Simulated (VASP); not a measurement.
# Al15N15O (a cell with a defect) in VASP: further runs

Al15N15O (a cell with a defect) is run at these levels: LDA, PBE; tasks: single point.

Program: VASP 6.6.1. These are calculated values, not measurements. Logs are shortened: lines on timing, memory, paths and dates and some standing lists are left out, and cuts for length are marked.

### 1 The cell of the first run

The cell holds a defect, 31 atoms: a = 6.260 Å, b = 6.260 Å, c = 10.035 Å, α = 90.00°, β = 90.00°, γ = 120.00°.

### 2 Single point, LDA, collinear spin

The input, INCAR:

```
SYSTEM = Al15N15O
ALGO = Normal ; EDIFF = 1E-6
ENCUT = 520 ; GGA_COMPAT = .FALSE.
ISIF = 2 ; ISMEAR = -1
ISPIN = 2 ; ISYM = -1
LASPH = .TRUE. ; LCHARG = .TRUE.
LELF = .TRUE. ; LORBIT = 11
LREAL = Auto ; LVHAR = .TRUE.
LWAVE = .FALSE. ; MAGMOM = 0 0 0 0 0 0 0 0 0 0 0 0 0 0 0 0.04 0.03 0.05 0.52 0.34 0.01 0.06 0 0.36 0.01 0.06 0 0.01 0 0 0.01
NBANDS = 88 ; NELM = 200
NUPDOWN = 2.0 ; PREC = Accurate
SIGMA = 0.01
```

The input, KPOINTS:

```
explicit points
1
Reciprocal
  0.25000000   0.25000000   0.25000000 1
```

The input, POSCAR:

```
Al15N15O
1.0
    6.2595139128      0.0000000578      0.0000000000
   -3.1297570064      5.4208980350      0.0000000000
    0.0000000000      0.0000000000     10.0348065929
Al O N
15 1 15
Direct
    0.3339123795      0.1683018025      0.2517760681
    0.3369962463      0.1662624925      0.7511146112
    0.1673217804      0.3356418593      1.0004185739
    0.3394946221      0.6696261860      0.2519266031
    0.1714819036      0.8354260705      0.4981343096
    0.3385648692      0.6758112882      0.7479443652
    0.1674906643      0.8345954502      1.0013803480
    0.8319788318      0.1623902215      0.2511249460
    0.6666813861      0.3312279981      0.4981366181
    0.8279957865      0.1650328994      0.7479241860
    0.6678430960      0.3355040973      1.0012595438
    0.8356523273      0.6668119480      0.2488670953
    0.6723335759      0.8280449870      0.5026429229
    0.8362514021      0.6673505895      0.7499191331
    0.6692843362      0.8336600688      0.9985635055
    0.3421019599      0.1605606561      0.4355078944
    0.1686986783      0.3329767961      0.1919601994
    0.3333924827      0.1690216681      0.9410079291
    0.1691380412      0.3353294900      0.7131641158
    0.3604773803      0.7074748613      0.4355281913
    0.1705840326      0.8346176374      0.1902835406
    0.3338025482      0.6706717128      0.9394790556
    0.1701864340      0.8372068043      0.6875606985
    0.7918554252      0.1394290798      0.4347417453
    0.6675407753      0.3320620738      0.1900639439
    0.8320667495      0.1694248868      0.9393481078
    0.6663166272      0.3331140239      0.6874519800
    0.8374463252      0.6648825438      0.4391098873
    0.6712807745      0.8302606496      0.1859020815
    0.8350366376      0.6680176348      0.9388764105
    0.6713684472      0.8323485134      0.6923063341
```

Potentials or basis: VASP PAW LDA potentials, release 64 (Al, O, N).

The run is started by

```sh
cat potpaw_LDA.64/Al/POTCAR potpaw_LDA.64/O/POTCAR potpaw_LDA.64/N/POTCAR > POTCAR
mpirun -np 1 vasp_std > vasp.out
```

OUTCAR:

```text
SYSTEM = Al15N15O
   EDIFF = 1E-6
   ENCUT = 520
   ISIF = 2
   ISMEAR = -1
   ISPIN = 2
   ISYM = -1
   LASPH = .TRUE.
   LORBIT = 11
   LREAL = Auto
   NELM = 200
   NUPDOWN = 2.0
   PREC = Accurate

 ion  position               nearest neighbor table
   1  0.334  0.168  0.252-  16 1.85  17 1.89  21 1.91  25 1.91   9 3.06   5 3.06   7 3.10  11 3.10
                             3 3.10   4 3.12   8 3.12  12 3.13  12 3.13   8 3.14   4 3.14
   2  0.337  0.166  0.751-  19 1.87  23 1.89  27 1.90  18 1.91   6 3.08  10 3.08  11 3.09   7 3.09
                             3 3.10   9 3.10   5 3.11  14 3.13  14 3.13  10 3.18   6 3.18
   3  0.167  0.336  0.000-  18 1.90  22 1.92  26 1.92  17 1.92   8 3.10   2 3.10   1 3.10   4 3.11
                             7 3.12  11 3.13  15 3.13  15 3.13  10 3.13  11 3.13   6 3.13   7 3.14
   4  0.339  0.670  0.252-  20 1.85  21 1.91  29 1.92  17 1.92   5 3.06   8 3.08  13 3.10   3 3.11
                             7 3.11  15 3.11  12 3.11   1 3.12   1 3.14  12 3.15   8 3.18
   5  0.171  0.835  0.498-  20 1.84  16 1.87  23 1.90  28 1.91   1 3.06   4 3.06   6 3.07  12 3.09
                             9 3.10  13 3.10   2 3.11  14 3.11   9 3.16  13 3.16
   6  0.339  0.676  0.748-  19 1.88  23 1.89  31 1.89  22 1.92  13 3.06  10 3.06   5 3.07   2 3.08
                            15 3.09   7 3.11  14 3.12   3 3.13  14 3.14   2 3.18  10 3.20
   7  0.167  0.835  0.001-  22 1.89  21 1.90  30 1.91  18 1.91  12 3.07   2 3.09   1 3.10  14 3.10
                             4 3.11   6 3.11  15 3.12   3 3.12  11 3.13  11 3.13   3 3.14  15 3.14
   8  0.832  0.162  0.251-  24 1.86  25 1.91  29 1.92  17 1.92   9 3.07   4 3.08  15 3.10  11 3.10
                             3 3.10  13 3.11  12 3.11   1 3.12   1 3.14  12 3.15   4 3.18
   9  0.667  0.331  0.498-  24 1.84  16 1.87  27 1.90  28 1.90   1 3.06   8 3.07  10 3.07  13 3.09
[... 15 lines left out ...]
  18  0.333  0.169  0.941-   3 1.90   2 1.91  11 1.91   7 1.91
  19  0.169  0.335  0.713-   2 1.87   6 1.88  10 1.88
  20  0.360  0.707  0.436-  13 1.83   5 1.84   4 1.85
  21  0.171  0.835  0.190-   7 1.90  12 1.91   1 1.91   4 1.91
  22  0.334  0.671  0.939-   7 1.89  15 1.91   3 1.92   6 1.92
  23  0.170  0.837  0.688-   6 1.89   2 1.89   5 1.90  14 1.92
  24  0.792  0.139  0.435-  13 1.83   9 1.84   8 1.86
  25  0.668  0.332  0.190-  11 1.89  12 1.91   1 1.91   8 1.91
  26  0.832  0.169  0.939-  11 1.90  15 1.91   3 1.92  10 1.92
  27  0.666  0.333  0.687-  10 1.89   2 1.90   9 1.90  14 1.92
  28  0.837  0.665  0.439-  13 1.89   9 1.90   5 1.91  12 1.91
  29  0.671  0.830  0.186-  15 1.88  12 1.89   8 1.92   4 1.92
  30  0.835  0.668  0.939-  15 1.89  14 1.90  11 1.91   7 1.91
  31  0.671  0.832  0.692-  14 1.88  10 1.89   6 1.89  13 1.90

IMPORTANT INFORMATION: All symmetrisations will be switched off!
NOSYMM: (Re-)initialisation of all symmetry stuff for point group C_1.

----------------------------------------------------------------------------------------

                                     Primitive cell

  volume of cell :     340.5029

  direct lattice vectors                    reciprocal lattice vectors
     6.259513913  0.000000058  0.000000000     0.159756813  0.092235641  0.000000000
    -3.129757006  5.420898035  0.000000000    -0.000000002  0.184471279  0.000000000
     0.000000000  0.000000000 10.034806593     0.000000000  0.000000000  0.099653141

  length of vectors
     6.259513913  6.259513913 10.034806593     0.184471279  0.184471279  0.099653141

  position of ions in fractional coordinates (direct lattice)
     0.333912379  0.168301802  0.251776068
     0.336996246  0.166262493  0.751114611
     0.167321780  0.335641859  0.000418574
     0.339494622  0.669626186  0.251926603
     0.171481904  0.835426070  0.498134310
     0.338564869  0.675811288  0.747944365
[... 23 lines left out ...]
     0.835036638  0.668017635  0.938876411
     0.671368447  0.832348513  0.692306334

  ion indices of the primitive-cell ions
   primitive index   ion index
                 1           1
[... 50 lines left out ...]
  ---------------------------------------------------
  free energy    TOTEN  =      -252.25366720 eV

  energy without entropy =     -252.25364912  energy(sigma->0) =     -252.25365816

 E-fermi :   5.3291     XC(G=0): -10.9573

 val. band max:        5.3689609997   @ k =   0.2500   0.2500   0.2500
 cond. band min:       5.4225937661   @ k =   0.2500   0.2500   0.2500
 fundamental gap:      0.0536327664
 Fermi energy:         5.6967733062

 spin component 1

 k-point     1 :       0.2500    0.2500    0.2500
  band No.  band energies     occupation
      1     -12.4586      1.00000
      2      -9.2505      1.00000
      3      -8.7948      1.00000
      4      -8.6208      1.00000
      5      -8.5783      1.00000
      6      -8.2506      1.00000
[... 67 lines left out ...]
     74      11.9910      0.00000
     75      12.1040      0.00000
 Fermi energy:         5.3291428138

 spin component 2

 k-point     1 :       0.2500    0.2500    0.2500
  band No.  band energies     occupation
      1     -12.4009      1.00000
      2      -9.1797      1.00000
      3      -8.7277      1.00000
      4      -8.5588      1.00000
      5      -8.4794      1.00000
      6      -8.2063      1.00000
[... 67 lines left out ...]
     74      12.0798      0.00000
     75      12.1780      0.00000
 [bands above 75 left out]

------------------------ aborting loop because EDIFF is reached ----------------------------------------

  FORCE on cell =-STRESS in cart. coord.  units (eV):
  Direction    XX          YY          ZZ          XY          YZ          ZX
  --------------------------------------------------------------------------------------
  -------------------------------------------------------------------------------------
  Total      -11.5674573    -21.4224574     -9.7787749     -8.5898752      0.5811654      0.4361523
  in kB      -54.4286586   -100.7996476    -46.0123248    -40.4181639      2.7345727      2.0522387
  external PRESSURE =     -67.0802103 kB  Pullay stress =       0.0000000 kB

 VOLUME and BASIS-vectors are now :
 -----------------------------------------------------------------------------
  energy-cutoff  :      520.00
  volume of cell :      340.50
      direct lattice vectors                 reciprocal lattice vectors
     6.259513913  0.000000058  0.000000000     0.159756813  0.092235641  0.000000000
    -3.129757006  5.420898035  0.000000000    -0.000000002  0.184471279  0.000000000
     0.000000000  0.000000000 10.034806593     0.000000000  0.000000000  0.099653141

 POSITION                                       TOTAL-FORCE (eV/Angst)
 -----------------------------------------------------------------------------------
      1.56339      0.91235      2.52652        -0.000996      0.005553      0.023830
      1.58907      0.90129      7.53729        -0.145323      0.092600     -0.049743
     -0.00312      1.81948      0.00420         0.006269     -0.008259     -0.095694
      0.02930      3.62998      2.52803         0.008844      0.001609      0.002758
     -1.54129      4.52876      4.99868         0.000649      0.005760      0.065176
      0.00413      3.66350      7.50548         0.000919     -0.171711     -0.034749
[... 23 lines left out ...]
      3.13619      3.62126      9.42144        -0.010815      0.003876      0.023717
      1.59739      4.51208      6.94716        -0.005428      0.004744     -0.003100
 -----------------------------------------------------------------------------------
    total drift:                               -0.002031      0.001867      0.006972

  FREE ENERGIE OF THE ION-ELECTRON SYSTEM (eV)
  ---------------------------------------------------
  free  energy   TOTEN  =      -252.2536672038 eV

  energy  without entropy=     -252.2536491235  energy(sigma->0) =     -252.25365816

 total charge

# of ion       s       p       d       tot
------------------------------------------
    1        0.374   0.427   0.000   0.802
    2        0.382   0.451   0.000   0.834
    3        0.376   0.431   0.000   0.807
    4        0.379   0.442   0.000   0.821
    5        0.375   0.435   0.000   0.810
    6        0.381   0.446   0.000   0.828
[... 23 lines left out ...]
   30        1.217   2.583   0.000   3.800
   31        1.217   2.596   0.000   3.813
--------------------------------------------------
tot         25.577  48.515   0.000  74.091

 magnetization (x)

# of ion       s       p       d       tot
------------------------------------------
    1       -0.000   0.000   0.000  -0.000
    2       -0.002  -0.003   0.000  -0.005
    3        0.002   0.001   0.000   0.002
    4       -0.001  -0.000   0.000  -0.001
    5       -0.001  -0.000   0.000  -0.001
    6       -0.002  -0.003   0.000  -0.005
[... 23 lines left out ...]
   30       -0.000   0.001   0.000   0.001
   31       -0.000   0.006   0.000   0.006
--------------------------------------------------
tot          0.023   1.259   0.000   1.282
```

Run time: 2.3 min. Hardware: 1 thread of AMD EPYC 9R45 (Zen 5), shared host; peak memory 0.35 GiB.

What came out:

| Quantity | Value |
| --- | --- |
| Free energy | -252.2537 eV |
| Pressure | -6.7 GPa |
| Largest force | 0.316 eV/Å |
| Net moment | 2.00 μB per cell |
| Site moments | Al -0.00, -0.01, +0.00 (each value once); O +0.04; N +0.03, +0.04, +0.45, +0.29, +0.01, +0.05, +0.00, +0.31 (each value once) μB |
| Valence electrons inside the program's atomic spheres | Al 0.80, 0.83, 0.81, 0.82, 0.85 (each value once); O 5.08; N 3.78, 3.79, 3.69, 3.74, 3.80, 3.73, 3.81 (each value once) |

Forces on the atoms (eV/Å):
```
Al  -0.001  0.006  0.024
Al  -0.145  0.093 -0.050
Al   0.006 -0.008 -0.096
Al   0.009  0.002  0.003
Al   0.001  0.006  0.065
Al   0.001 -0.172 -0.035
Al   0.010  0.006 -0.046
Al  -0.011  0.002  0.022
Al  -0.009  0.000  0.066
Al   0.128  0.075 -0.020
Al   0.004 -0.006 -0.022
Al  -0.015 -0.001  0.016
Al   0.005  0.023  0.032
Al  -0.012  0.003 -0.008
Al   0.006 -0.002 -0.014
O    0.253 -0.145 -0.121
N    0.011  0.001 -0.026
N    0.015 -0.018  0.065
N    0.031  0.017  0.212
N   -0.040  0.228 -0.102
N    0.012 -0.001  0.024
N   -0.007  0.032  0.073
N    0.019  0.003  0.007
N   -0.201 -0.143 -0.132
N   -0.004 -0.001  0.002
N   -0.032 -0.006  0.057
N    0.004 -0.015  0.011
N   -0.018  0.015 -0.039
N   -0.001 -0.001  0.009
N   -0.011  0.004  0.024
N   -0.005  0.005 -0.003
```

Stress tensor (GPa, compression positive):
```
 -5.44  -4.04   0.21
 -4.04 -10.08   0.27
  0.21   0.27  -4.60
```

Caveat: the total moment is fixed, so each spin has its own Fermi level and the state may be an excited one.

### 3 Single point, PBE, collinear spin

The input, INCAR:

```
SYSTEM = Al15N15O
PREC = Accurate
ENCUT = 520
EDIFF = 1E-6
ISMEAR = 0
SIGMA = 0.01
LREAL = Auto
LASPH = .True.
NELM = 200
ALGO = Normal
ISIF = 2
LWAVE = .False.
LCHARG = .True.
ISPIN = 2
MAGMOM = 0 0 0 0 0 0 0 0 0 0 0 0 0 0 0 0 0.01 0.01 0.18 0.26 0 0.01 0 0.25 0 0.01 0 0.01 0 0 0
LORBIT = 11
NUPDOWN = 1.0
GGA = PE
LELF = .True.
LVHAR = .True.
NBANDS = 88
NELECT = 127.0
GGA_COMPAT = .False.
ISYM = -1
```

KPOINTS is that of step 2.

The input, POSCAR:

```
Al15N15O
1.0
    6.2595139128      0.0000000578      0.0000000000
   -3.1297570064      5.4208980350      0.0000000000
    0.0000000000      0.0000000000     10.0348065929
Al O N
15 1 15
Direct
    0.3329488947      0.1674328933      0.2522640480
    0.3287629836      0.1712145416      0.7486265185
    0.1646385985      0.3352904917      0.9978082713
    0.3360141771      0.6666932551      0.2544204827
    0.1691601987      0.8324239754      0.4994491601
    0.3300127175      0.6653614638      0.7467072548
    0.1664138987      0.8351848181      1.0012378006
    0.8330986320      0.1641516285      0.2543819965
    0.6673700674      0.3304450010      0.4994394873
    0.8347143164      0.1700032272      0.7467638790
    0.6647801653      0.3337025127      1.0012861406
    0.8333313193      0.6669881168      0.2503624886
    0.6679116761      0.8318309315      0.5033739700
    0.8324524608      0.6676022811      0.7496321035
    0.6652682389      0.8347848863      0.9990941715
    0.3435809744      0.1566612540      0.4340190927
    0.1680885237      0.3320920374      0.1908152100
    0.3314353097      0.1682107236      0.9413034893
    0.1651021979      0.3350721507      0.7041628271
    0.3536830807      0.7002324813      0.4373866036
    0.1680071557      0.8333513273      0.1908837990
    0.3313139362      0.6719635218      0.9406680014
    0.1672761522      0.8371670734      0.6887553340
    0.7987249189      0.1454107593      0.4371142623
    0.6673000773      0.3328005910      0.1908190412
    0.8279326799      0.1687319694      0.9407675446
    0.6631253417      0.3328582842      0.6887963379
    0.8338896307      0.6660061756      0.4399942237
    0.6692348649      0.8308488398      0.1873099712
    0.8318244775      0.6682198841      0.9398842078
    0.6673576884      0.8325804378      0.6936233154
```

Potentials or basis: VASP PAW PBE potentials, release 64 (Al, O, N).

The run is started by

```sh
cat potpaw_PBE.64/Al/POTCAR potpaw_PBE.64/O/POTCAR potpaw_PBE.64/N/POTCAR > POTCAR
mpirun -np 1 vasp_std > vasp.out
```

Wall time 2.5 min (1 thread of AMD EPYC 9R45 (Zen 5), shared host); peak memory 0.55 GiB.

The run converged. Its results:

```yaml
Free_energy: -223.5002 eV
Largest_force: 0.025 eV/Å
Net_moment: 1.00 μB per cell
Site_moments: Al -0.00, +0.00, -0.01 (each value once); O +0.00; N +0.01, +0.16, +0.23, +0.00, -0.00 (each value once) μB
Valence_electrons_inside_the_program's_atomic_spheres: Al 0.80, 0.82, 0.81, 0.84 (each value once); O 5.12; N 3.83, 3.84, 3.80, 3.85, 3.86 (each value once)
```

Forces on the atoms (eV/Å):
```
Al   0.003  0.009 -0.013
Al  -0.007  0.012  0.003
Al  -0.001  0.003  0.000
Al  -0.006  0.014  0.001
Al   0.005  0.004  0.009
Al   0.002 -0.002 -0.002
Al  -0.001 -0.001  0.002
Al   0.000  0.001 -0.002
Al   0.015  0.018  0.009
Al   0.005  0.006 -0.002
Al  -0.005  0.001  0.001
Al   0.001  0.007  0.002
Al   0.002  0.003  0.002
Al   0.000  0.006  0.002
Al   0.001  0.002  0.001
O    0.003 -0.014  0.002
N   -0.003 -0.006 -0.006
N    0.005 -0.001 -0.005
N   -0.002 -0.003  0.001
N   -0.001 -0.003 -0.004
N    0.004 -0.008  0.000
N    0.001 -0.001 -0.001
N   -0.001 -0.007 -0.001
N   -0.009 -0.006 -0.003
N    0.000 -0.004  0.001
N    0.000 -0.005 -0.001
N   -0.003 -0.008  0.000
N   -0.009 -0.008  0.003
N    0.002 -0.005  0.000
N    0.002 -0.001  0.000
N   -0.003 -0.004  0.000
```

Caveat: the cell carries a net charge on a neutralising background, which shifts energy and pressure; the cell is charged against a uniform background, so pressure and absolute levels hang on convention; the total moment is fixed, so each spin has its own Fermi level and the state may be an excited one.

### 4 Single point, PBE, collinear spin

The input, INCAR:

```
PREC = Accurate
ENCUT = 520
EDIFF = 1E-6
ISMEAR = 0
SIGMA = 0.01
LREAL = Auto
LASPH = T
NELM = 200
ALGO = Normal
ISIF = 2
LWAVE = F
LCHARG = F
ISPIN = 2
MAGMOM = 0 0 0 0 0 0 0 0 0 0 0 0 0 0 0 0.03 0.03 0.05 0.55 0.33 0.01 0.06 0 0.36 0.01 0.06 0 0.01 0 0 0.01
LORBIT = 11
NUPDOWN = 2.0
GGA = PE
NBANDS = 88
GGA_COMPAT = F
ISYM = -1
```

KPOINTS is that of step 3.

The input, POSCAR:

```
Al15N15O
1.0
    6.2595139128      0.0000000578      0.0000000000
   -3.1297570064      5.4208980350      0.0000000000
    0.0000000000      0.0000000000     10.0348065929
Al O N
15 1 15
Direct
    0.3339123795      0.1683018025      0.2517760681
    0.3369962463      0.1662624925      0.7511146112
    0.1673217804      0.3356418593      1.0004185739
    0.3394946221      0.6696261860      0.2519266031
    0.1714819036      0.8354260705      0.4981343096
    0.3385648692      0.6758112882      0.7479443652
    0.1674906643      0.8345954502      1.0013803480
    0.8319788318      0.1623902215      0.2511249460
    0.6666813861      0.3312279981      0.4981366181
    0.8279957865      0.1650328994      0.7479241860
    0.6678430960      0.3355040973      1.0012595438
    0.8356523273      0.6668119480      0.2488670953
    0.6723335759      0.8280449870      0.5026429229
    0.8362514021      0.6673505895      0.7499191331
    0.6692843362      0.8336600688      0.9985635055
    0.3421019599      0.1605606561      0.4355078944
    0.1686986783      0.3329767961      0.1919601994
    0.3333924827      0.1690216681      0.9410079291
    0.1691380412      0.3353294900      0.7131641158
    0.3604773803      0.7074748613      0.4355281913
    0.1705840326      0.8346176374      0.1902835406
    0.3338025482      0.6706717128      0.9394790556
    0.1701864340      0.8372068043      0.6875606985
    0.7918554252      0.1394290798      0.4347417453
    0.6675407753      0.3320620738      0.1900639439
    0.8320667495      0.1694248868      0.9393481078
    0.6663166272      0.3331140239      0.6874519800
    0.8374463252      0.6648825438      0.4391098873
    0.6712807745      0.8302606496      0.1859020815
    0.8350366376      0.6680176348      0.9388764105
    0.6713684472      0.8323485134      0.6923063341
```

The run is started by

```sh
cat potpaw_PBE.64/Al/POTCAR potpaw_PBE.64/O/POTCAR potpaw_PBE.64/N/POTCAR > POTCAR
mpirun -np 1 vasp_std > vasp.out
```

Run time: 2.6 min. Hardware: 1 thread of AMD EPYC 9R45 (Zen 5), shared host; peak memory 0.55 GiB.

The run converged. Its results:

```
Free energy                                           : -229.3656 eV
Pressure                                              : 0.4 GPa
Largest force                                         : 0.021 eV/Å
Net moment                                            : 2.00 μB per cell
Site moments                                          : Al -0.00, -0.01, +0.00 (each value once); O +0.03; N +0.02, +0.04, +0.48, +0.30, +0.01, +0.05, +0.00, +0.32 (each value once) μB
Valence electrons inside the program's atomic spheres : Al 0.79, 0.82, 0.81, 0.80, 0.84 (each value once); O 5.11; N 3.82, 3.83, 3.73, 3.78, 3.84, 3.85, 3.86 (each value once)
```

Forces on the atoms (eV/Å):
```
Al  -0.002  0.003 -0.018
Al   0.006  0.005  0.007
Al   0.006 -0.009  0.015
Al   0.003  0.003 -0.003
Al   0.004 -0.007  0.003
Al   0.006  0.000 -0.004
Al   0.002  0.008 -0.005
Al  -0.010  0.003  0.008
Al   0.008  0.004  0.004
Al  -0.010 -0.007  0.004
Al  -0.003  0.002  0.008
Al  -0.005 -0.002 -0.002
Al   0.018  0.000 -0.002
Al  -0.003 -0.005  0.010
Al   0.009 -0.005  0.004
O   -0.002  0.000  0.005
N   -0.005  0.011 -0.008
N   -0.006 -0.005 -0.005
N    0.003  0.004  0.003
N   -0.018  0.005  0.009
N    0.002 -0.007  0.003
N   -0.008  0.005 -0.005
N   -0.002 -0.003 -0.001
N    0.004 -0.015 -0.005
N    0.004  0.001 -0.007
N   -0.001  0.004 -0.006
N    0.000  0.002  0.006
N   -0.002  0.005  0.007
N    0.005  0.002 -0.014
N   -0.006  0.000 -0.007
N    0.000  0.000 -0.006
```

Stress tensor (GPa, compression positive):
```
 1.78 -4.12  0.19
-4.12 -2.93  0.20
 0.19  0.20  2.45
```

Caveat: the total moment is fixed, so each spin has its own Fermi level and the state may be an excited one.
